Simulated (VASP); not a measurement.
# Ag (Im-3m) in VASP: notebook

Ag is run at these levels: revPBE; tasks: band structure.

Everything below comes from runs of VASP 6.6.1. Logs are shortened: lines on timing, memory, paths and dates and some standing lists are left out, and cuts for length are marked.

### 1 The cell of the first run

Symmetry: Im-3m, No. 229, cubic system. Conventional cell: a = 3.311 Å, b = 3.311 Å, c = 3.311 Å, α = 90.00°, β = 90.00°, γ = 90.00°. Ag (site symmetry m-3m) has 14 Ag at 2.87 to 3.31 Å within 3.8 Å.

This isn't the form of Ag at room conditions, which is fcc.

### 2 Band structure, revPBE

The input, INCAR:

```
GGA = RE ; ISMEAR = 1
SIGMA = 0.1 ; LWAVE = False
LCHARG = False ; NBANDS = 16
PREC = Accurate ; LASPH = True
LREAL = False ; ALGO = Normal
EDIFF = 1E-6 ; NELM = 120
GGA_COMPAT = False ; ENCUT = 290
LMAXMIX = 4
```

The input, KPOINTS:

```
Automatic mesh
0
Gamma
  13 13 13
  0 0 0
```

The input, KPOINTS_OPT:

```
path GHNGPH,PN
12
line-mode
reciprocal
 0.0000000000  0.0000000000  0.0000000000  G
 0.5000000000 -0.5000000000  0.5000000000  H

 0.5000000000 -0.5000000000  0.5000000000  H
 0.0000000000  0.0000000000  0.5000000000  N

 0.0000000000  0.0000000000  0.5000000000  N
 0.0000000000  0.0000000000  0.0000000000  G

 0.0000000000  0.0000000000  0.0000000000  G
 0.2500000000  0.2500000000  0.2500000000  P

 0.2500000000  0.2500000000  0.2500000000  P
 0.5000000000 -0.5000000000  0.5000000000  H

 0.2500000000  0.2500000000  0.2500000000  P
 0.0000000000  0.0000000000  0.5000000000  N
```

The input, POSCAR:

```
Ag
1.0
   -1.6556540000      1.6556540000      1.6556540000
    1.6556540000     -1.6556540000      1.6556540000
    1.6556540000      1.6556540000     -1.6556540000
Ag
1
Direct
    0.0000000000      0.0000000000      0.0000000000
```

Potentials or basis: VASP PAW PBE potentials, release 64 (Ag).

Launch:

```sh
$ cat potpaw_PBE.64/Ag/POTCAR > POTCAR
$ mpirun -np 1 vasp_std > vasp.out
```

OUTCAR:

```text
GGA = RE
   ISMEAR = 1
   PREC = Accurate
   LASPH = True
   LREAL = False
   EDIFF = 1E-6
   NELM = 120
   ENCUT = 290

 Found     84 irreducible k-points:

 Following reciprocal coordinates:
            Coordinates               Weight
  0.000000  0.000000  0.000000      1.000000
  0.076923  0.000000  0.000000     12.000000
  0.153846  0.000000  0.000000     12.000000
  0.230769  0.000000  0.000000     12.000000
  0.307692  0.000000  0.000000     12.000000
  0.384615  0.000000  0.000000     12.000000
   k-points           NKPTS =     84   k-points in BZ     NKDIM =     84   number of bands    NBANDS=     16
   number of dos      NEDOS =    301   number of ions     NIONS =      1
   total plane-waves  NPLWV =   4096
   dimension x,y,z NGX =    16 NGY =   16 NGZ =   16
   dimension x,y,z NGXF=    32 NGYF=   32 NGZF=   32
   ions per type =               1
   NGX,Y,Z   is equivalent  to a cutoff of   9.28,  9.28,  9.28 a.u.
   NGXF,Y,Z  is equivalent  to a cutoff of  18.55, 18.55, 18.55 a.u.
 SYSTEM =  unknown system
   PREC   = accura    normal or accurate (medium, high low for compatibility)
   ISTART =      0    job   : 0-new  1-cont  2-samecut
   ICHARG =      2    charge: 1-file 2-atom 10-const
   ISPIN  =      1    spin polarized calculation?
   LNONCOLLINEAR =      F non collinear calculations
   LSORBIT =      F    spin-orbit coupling
   LASPH  =      T    aspherical Exc in radial PAW
   ENCUT  =  290.0 eV  21.31 Ry    4.62 a.u.   3.98  3.98  3.98*2*pi/ulx,y,z
   NELM   =    120;   NELMIN=  2; NELMDL= -5     # of ELM steps
   EDIFF  = 0.1E-05   stopping-criterion for ELM
   LREAL  =      F    real-space projection
   EDIFFG = 0.1E-04   stopping-criterion for IOM
   NSW    =      0    number of steps for IOM
   IBRION =     -1    ionic relax: 0-MD 1-quasi-New 2-CG
   NFREE  =      0    steps in history (QN), initial steepest desc. (CG)
   ISIF   =      2    stress and relaxation
   ISYM   =      2    0-nonsym 1-usesym 2-fastsym
   POTIM  = 0.5000    time-step for ionic-motion
   TEBEG  =    0.0;   TEEND  =   0.0 temperature during run

   SCALEE = 1.0000    scale energy and forces
   PSTRESS=    0.0 pullay stress
   NELECT =      11.0000    total number of electrons
   NUPDOWN=      -1.0000    fix difference up-down
   EMIN   =  10.00;   EMAX   =-10.00  energy-range for DOS
   EFERMI =   0.00;   METHOD = LEGACY
   ISMEAR =     1;   SIGMA  =   0.10  broadening in eV -4-tet -1-fermi 0-gaus
   EFERMI_NEDOS =   21; number of points for ismear=-14 and -15
   IALGO  =     38    algorithm
   IMIX   =      4    mixing-type and parameters
     AMIX     =   0.40;   BMIX     =  1.00
     AMIX_MAG =   1.60;   BMIX_MAG =  1.00
  volume/ion in A,a.u.               =      18.15       122.51
  Fermi-wavevector in a.u.,A,eV,Ry     =   1.385318  2.617871 26.111022  1.919106
  Thomas-Fermi vector in A             =   2.509739
   LORBIT       =      0    0 simple, 1 ext, 2 COOP (PROOUT), +10 PAW based schemes
   GGA     = RE    functional components
   LHFCALC =     F    Hartree Fock is set to
   AEXX    =    0.0000 exact exchange contribution
   IVDW    =     0    specifies the selected vdW correction
   LEPSILON=     F    determine dielectric tensor
   LRPA    =     F    only Hartree local field effects (RPA)

   CSHIFT  =0.1000    complex shift for real part using Kramers Kronig

   OMEGAMAX=  -1.0    maximum frequency
 non-spin polarized calculation
 Methfessel and Paxton  Order N= 1 SIGMA  =   0.10
  energy-cutoff  :      290.00
  volume of cell :       18.15
 maximum number of plane-waves:       216
   NGX =  7   NGY =  7   NGZ =  7

 number of electron      11.0000015 magnetization

 Free energy of the ion-electron system (eV)
  ---------------------------------------------------
  ext. energy  EPLUGINS =         0.00000000
  ---------------------------------------------------
  free energy    TOTEN  =        -2.27545242 eV

  energy without entropy =       -2.27504046  energy(sigma->0) =       -2.27531510

 E-fermi :   7.7174     XC(G=0): -11.7385

 val. band max:        7.7038418815   @ k =  -0.3846   0.4615   0.0769
 cond. band min:       7.8634595106   @ k =  -0.3077   0.3846   0.2308
 fundamental gap:      0.1596176291
 Fermi energy:         7.7173640701

 k-point     1 :       0.0000    0.0000    0.0000
  band No.  band energies     occupation
      1       0.4052      2.00000
      2       3.0006      2.00000
      3       3.0006      2.00000
      4       3.0006      2.00000
      5       4.1974      2.00000
      6       4.1974      2.00000
[... 8 lines left out ...]
     15      34.5015      0.00000
     16      34.5015      0.00000

 k-point     2 :       0.0769    0.0000    0.0000
  band No.  band energies     occupation
      1       0.5904      2.00000
      2       2.9578      2.00000
      3       3.0083      2.00000
      4       3.1015      2.00000
      5       4.1518      2.00000
      6       4.2004      2.00000
[... 8 lines left out ...]
     15      34.7000      0.00000
     16      35.4937      0.00000

 k-point     3 :       0.1538    0.0000    0.0000
  band No.  band energies     occupation
      1       1.1010      2.00000
      2       2.8410      2.00000
      3       3.0489      2.00000
      4       3.3908      2.00000
      5       4.0605      2.00000
      6       4.2106      2.00000
[... 8 lines left out ...]
     15      36.2246      0.00000
     16      37.0136      0.00000

 k-point     4 :       0.2308    0.0000    0.0000
  band No.  band energies     occupation
      1       1.6872      2.00000
      2       2.6809      2.00000
      3       3.3206      2.00000
      4       3.8254      2.00000
      5       4.0125      2.00000
      6       4.2295      2.00000
[... 8 lines left out ...]
     15      38.6967      0.00000
     16      38.9007      0.00000

 k-point     5 :       0.3077    0.0000    0.0000
  band No.  band energies     occupation
      1       1.8678      2.00000
      2       2.5163      2.00000
      3       4.0366      2.00000
      4       4.2556      2.00000
      5       4.3011      2.00000
      6       4.3280      2.00000
[... 8 lines left out ...]
     15      40.5355      0.00000
     16      41.0374      0.00000

 k-point     6 :       0.3846    0.0000    0.0000
  band No.  band energies     occupation
      1       1.7767      2.00000
      2       2.3837      2.00000
      3       4.0963      2.00000
      4       4.2822      2.00000
      5       4.7849      2.00000
      6       5.8557      2.00000
[... 8 lines left out ...]
     15      41.0456      0.00000
     16      41.9939      0.00000

 [... further k-points ...]

------------------------ aborting loop because EDIFF is reached ----------------------------------------

  FORCE on cell =-STRESS in cart. coord.  units (eV):
  Direction    XX          YY          ZZ          XY          YZ          ZX
  --------------------------------------------------------------------------------------
  -------------------------------------------------------------------------------------
  Total        0.2145883      0.2145883      0.2145883      0.0000000      0.0000000      0.0000000
  in kB       18.9385992     18.9385992     18.9385992      0.0000000      0.0000000      0.0000000
  external PRESSURE =      18.9385992 kB  Pullay stress =       0.0000000 kB

 VOLUME and BASIS-vectors are now :
 -----------------------------------------------------------------------------
  energy-cutoff  :      290.00
  volume of cell :       18.15
      direct lattice vectors                 reciprocal lattice vectors
    -1.655654000  1.655654000  1.655654000     0.000000000  0.301995465  0.301995465
     1.655654000 -1.655654000  1.655654000     0.301995465  0.000000000  0.301995465
     1.655654000  1.655654000 -1.655654000     0.301995465  0.301995465  0.000000000

 POSITION                                       TOTAL-FORCE (eV/Angst)
 -----------------------------------------------------------------------------------
      0.00000      0.00000      0.00000        -0.000000     -0.000000      0.000000
 -----------------------------------------------------------------------------------
    total drift:                                0.000000      0.000000     -0.000000

  FREE ENERGIE OF THE ION-ELECTRON SYSTEM (eV)
  ---------------------------------------------------
  free  energy   TOTEN  =        -2.2754524200 eV

  energy  without entropy=       -2.2750404596  energy(sigma->0) =       -2.27531510
```

Wall time 6.5 s (1 thread of Intel Xeon Platinum 8488C (Sapphire Rapids), shared host); peak memory 0.12 GiB.

What came out:

```yaml
Free_energy: -2.2755 eV
Pressure: 1.9 GPa
Band_gap_along_the_path: zero within the smearing
```

Levels at the corners of the path, in eV from the Fermi level:
```
point  band 3  band 4  band 5  band 6  band 7  band 8
    Γ   -4.72   -4.72   -3.52   -3.52   17.73   17.73
    H   -2.84   -2.84   -2.84    6.74    6.74    6.74
    H   -2.84   -2.84   -2.84    6.74    6.74    6.74
    N   -3.57   -3.42   -2.62    0.08    3.81   13.11
    N   -3.57   -3.42   -2.62    0.08    3.81   13.11
    Γ   -4.72   -4.72   -3.52   -3.52   17.73   17.73
    Γ   -4.72   -4.72   -3.52   -3.52   17.73   17.73
    P   -4.97   -3.39   -3.39    5.40    6.14    6.14
    P   -4.97   -3.39   -3.39    5.40    6.14    6.14
    H   -2.84   -2.84   -2.84    6.74    6.74    6.74
    P   -4.97   -3.39   -3.39    5.40    6.14    6.14
    N   -3.57   -3.42   -2.62    0.08    3.81   13.11
```

Caveat: the cutoff is under 1.25 times the usual one of these potentials, so pressure, stress and relaxed cells hold a basis-set (Pulay) error; the PAW data sets were made with another functional, which shifts forces and pressure a little.

(Continued in part 2 of 2.)
